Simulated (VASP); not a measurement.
Set up this calculation in VASP 6.6.1, as the native input.

```
Task                   : single point
Functional             : PBEsol
Potentials or basis    : VASP PAW PBE potentials, release 64 (Cd, Te, Zn)
Cutoff                 : 400 eV
k mesh                 : 6 × 6 × 3
Occupations            : fermi-dirac, width 0.05 eV
Spin                   : no spin polarisation
Dipole correction      : no
Further INCAR settings : ALGO = Normal; EDIFF = 1e-06; NBANDS = 36
```

The structure of Zn2CdTe3 lies in POSCAR:

```
Zn2CdTe3
1.0
    3.0329650000     -3.0329650000      0.0000000000
    0.0000000000      3.0329650000     -3.0329650000
    6.3128820000      6.3128820000      6.3128820000
Cd Te Zn
1 3 2
Direct
    0.0000000000      0.0000000000      0.0000000000
    0.0000000000      0.0000000000      0.2695590000
    0.3333330000      0.6666670000      0.5996330000
    0.6666670000      0.3333330000      0.9199270000
    0.3333330000      0.6666670000      0.3594130000
    0.6666670000      0.3333330000      0.6797060000
```

One way to write it, as run:

INCAR

```
SYSTEM = Zn2CdTe3
ALGO = Normal
EDIFF = 1E-6
ENCUT = 400
GGA = PS
GGA_COMPAT = .False.
ISIF = 2
ISMEAR = -1
LASPH = .True.
LCHARG = .False.
LREAL = .False.
LWAVE = .False.
NBANDS = 36
NELM = 120
PREC = Accurate
SIGMA = 0.05
```

KPOINTS

```
k-points
0
Gamma
  6 6 3
  0 0 0
```

Potentials or basis: VASP PAW PBE potentials, release 64 (Cd, Te, Zn).

The run is started by

```sh
$ cat potpaw_PBE.64/Cd/POTCAR potpaw_PBE.64/Te/POTCAR potpaw_PBE.64/Zn/POTCAR > POTCAR
$ mpirun -np 1 vasp_std > vasp.out
```

Results of the run:

* Pressure: 2.2 GPa
* Largest force: 1.356 eV/Å
* Band gap on the k mesh: 0.99 eV

Caveat: the PAW data sets were made with another functional, which shifts forces and pressure a little; spin-orbit coupling is left out, which moves the levels of the heavy elements.

It took 84 s on 1 thread of Intel Xeon 8481C, on a shared host, peak memory 0.26 GiB.
